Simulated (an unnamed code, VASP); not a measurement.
**GaAs in VASP and in the unnamed code**

File INCAR:

```
SYSTEM = GaAs
ALGO = Normal
EDIFF = 1E-7
EDIFFG = -0.04
ENCUT = 510
GGA = PE
GGA_COMPAT = .FALSE.
IBRION = 2
ISIF = 3
ISMEAR = 0
LASPH = .TRUE.
LCHARG = .FALSE.
LREAL = .FALSE.
LWAVE = .FALSE.
NELM = 120
NELMIN = 4
NSW = 90
PREC = Accurate
SIGMA = 0.1
```

KPOINTS

```
k-points
0
G
  6 6 4
  0 0 0
```

The input POSCAR:

```
GaAs
1.0
    1.8572145100     -1.9174868500      0.0000000000
    1.8572145100      1.9174868500      0.0000000000
    0.0000000000      0.0000000000      7.1535713400
Ga As
1 1
Direct
    0.5000000000      0.5000000000      0.5000000000
    0.0000000000      0.0000000000      0.5000000000
```

Input for the unnamed code:

```yaml
crystal:
  lattice:
    - [1.85721451, -1.91748685, 0.0]
    - [1.85721451, 1.91748685, 0.0]
    - [0.0, 0.0, 7.15357134]
  atoms:
    - { symbol: Ga, position: [0.5, 0.5, 0.5] }
    - { symbol: As, position: [0.0, 0.0, 0.5] }
basis:
  ecutwfc: 420
kpoints:
  mp_grid: { grid: [6, 6, 4] }
hamiltonian:
  xc: pbe
scf:
  occupations: { method: gaussian, width: 0.1 }
  lower_state_search: "off"
output:
  forces: true
  stress: true
  eigenvalues: true
relax:
  adjacent_minimum: "off"
  f_tol: 0.04
  max_steps: 70
  cell: { stress_tol: 0.4 }
```

Alike in both runs: task relaxation of cell and atoms; functional PBE; k mesh 6 × 6 × 4; occupations gaussian, width 0.1 eV; no spin polarisation.

```csv
,VASP,unnamed code
version,VASP 6.6.1,unnamed code
potentials or method,"VASP PAW PBE potentials, release 64 (Ga_d, As_d)","scalar-relativistic, plane waves, PAW"
plane-wave cutoff (eV),510,420
valence electrons in the cell,28,28
```

|  | VASP | unnamed code | unnamed code less VASP |
| --- | --- | --- | --- |
| gap on the k mesh at the Fermi level, each at its own relaxed structure (eV) | none | none | - |
| relaxed volume (Å³/atom) | 46.73 | 20.56 | -26.168 |
| relaxed length of the cell vector where the two differ most in proportion (Å) | 7.142 | 3.029 | -4.1124 |

A gap of «none» marks a metal or a gap that the smearing closes. One of these differences is far larger than is usual between the two programs; its cause wasn't traced.

The k mesh is coarse, so the values compare programs but aren't converged. Noted on VASP's run: the volume moved by over 15 %.

Time and hardware:

- unnamed code: 64 s of wall time on 1 thread of an Arm Neoverse V2, started by `dft run input.yaml --threads 1 --pin off --max-ram 2048MiB --backend cpu --events-out ev --progress --plain --runs-dir out`.

Each run was timed once on a shared host, so it is rough. The unnamed code's time covers its whole relaxation, of 29 steps. The unnamed code was a development build.
